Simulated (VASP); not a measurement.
A run of VASP 6.6.1 is set up as follows.

Contents of INCAR:

```
PREC = Accurate
ENCUT = 520
EDIFF = 1E-6
ISMEAR = 0
SIGMA = 0.1
LREAL = F
LASPH = T
NELM = 150
ALGO = Fast
ISIF = 2
LWAVE = F
LCHARG = F
ISPIN = 2
MAGMOM = 0 0 0 1
LORBIT = 11
LMAXMIX = 4
LDIPOL = T
IDIPOL = 3
DIPOL = 0.5 0.5 0.327
GGA = PE
IVDW = 12
NBANDS = 24
```

Contents of KPOINTS:

```
regular mesh
0
Gamma
  9 9 1
```

Contents of POSCAR:

```
TaHSeS
1.0
    3.3748481083      0.0000000000      0.0000000000
   -1.6874240542      2.9227041957      0.0000000000
    0.0000000000      0.0000000000     18.7410736773
Ta S Se H
1 1 1 1
Direct
    0.0000000000      0.0000000000      0.3056522398
    0.3333333333      0.6666666667      0.3863745377
    0.3333333333      0.6666666667      0.2134349434
    0.8333333333      1.0000000000      0.4023591665
```

Potentials or basis: VASP PAW PBE potentials, release 64 (Ta_pv, S, Se, H).

The run is started by

```console
$ cat potpaw_PBE.64/Ta_pv/POTCAR potpaw_PBE.64/S/POTCAR potpaw_PBE.64/Se/POTCAR potpaw_PBE.64/H/POTCAR > POTCAR
$ mpirun -np 1 vasp_std > vasp.out
```

Predict the dispersion energy per atom.

-0.254 eV.

Predict the band gap on the k mesh.

1.05 eV (least direct gap 1.06 eV).

What does it give for the largest force?

1.281 eV/Å.

Forces in eV/Å, atoms in the order of the input:
```
Ta   0.397  0.367 -0.896
S   -0.985 -0.248  0.781
Se   0.109 -0.051  0.132
H    0.478 -0.068 -0.017
```

Caveat: spin-orbit coupling is left out, which moves the levels of the heavy elements.

The PBE+D3(BJ) single point behind this (4 atoms in its input) took 5.7 min of wall time on one MPI rank of Intel Xeon 6975P-C (Granite Rapids). The host was shared, so the time is rough.
